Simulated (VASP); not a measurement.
Write the native input for VASP 6.6.1 that does the following.

```yaml
Task: single point
Functional: PBE
Potentials_or_basis: VASP PAW PBE potentials, release 64 (C, O)
Cutoff: 520 eV
k_mesh: 6 × 6 × 1
Occupations: gaussian, width 0.05 eV
Spin: no spin polarisation
Dipole_correction: yes
Further_INCAR_settings: LREAL = Auto; ALGO = Normal; EDIFF = 1e-06; NBANDS = 72
```

The structure of C25O lies in POSCAR:

```
C25O
1.0
    5.0509324483      0.0000000000      0.0000000000
   -2.5254662241      4.3742358130      0.0000000000
    0.0000000000      0.0000000000     24.3675695640
C O
25 1
Direct
    0.1666666667      0.3333333333      0.1641526041
    0.1666666667      0.8333333333      0.1641526041
    0.6666666667      0.3333333333      0.1641526041
    0.6666666667      0.8333333333      0.1641526041
    0.0000000000      0.0000000000      0.1853081253
    0.0000000000      0.5000000000      0.1853081253
    0.5000000000      0.0000000000      0.1853081253
    0.5000000000      0.5000000000      0.1853081253
    0.0000000000      0.0000000000      0.2487746889
    0.0000000000      0.5000000000      0.2487746889
    0.5000000000      0.0000000000      0.2487746889
    0.5000000000      0.5000000000      0.2487746889
    0.3333333333      0.1666666667      0.2625971826
    0.3333333333      0.6666666667      0.2625971826
    0.8333333333      0.1666666667      0.2625971826
    0.8333333333      0.6666666667      0.2625971826
    0.3333333333      0.1666666667      0.4254554106
    0.3333333333      0.6666666667      0.4254554106
    0.8333333333      0.1666666667      0.4254554106
    0.8333333333      0.6666666667      0.4254554106
    0.1666666667      0.3333333333      0.4254658856
    0.1666666667      0.8333333333      0.4254658856
    0.6666666667      0.3333333333      0.4254658856
    0.6666666667      0.8333333333      0.4254658856
    0.6666666667      0.8333333333      0.4898957827
    0.6666666667      0.8333333333      0.5375000379
```

The input as run:

INCAR

```
SYSTEM = C25O
  PREC = Accurate
  ENCUT = 520
  EDIFF = 1E-6
  ISMEAR = 0
  SIGMA = 0.05
  LREAL = Auto
  LASPH = .TRUE.
  NELM = 80
  ALGO = Normal
  ISIF = 2
  LWAVE = .FALSE.
  LCHARG = .FALSE.
  LDIPOL = .TRUE.
  IDIPOL = 3
  DIPOL = 0.5 0.5 0.303
  GGA = PE
  NBANDS = 72
```

KPOINTS

```
regular mesh
0
G
  6 6 1
  0 0 0
```

Potentials or basis: VASP PAW PBE potentials, release 64 (C, O).

Launch:

```sh
$ cat potpaw_PBE.64/C/POTCAR potpaw_PBE.64/O/POTCAR > POTCAR
$ mpirun -np 1 vasp_std > vasp.out
```

It gave:

- Largest force: 7.792 eV/Å
- Band gap on the k mesh: zero (bands 53 and 54 overlap by 0.07 eV)

It took 14 min on 1 thread of Intel(R) Xeon(R) Platinum 8488C (Sapphire Rapids), with other jobs on the host, peak memory 0.68 GiB.
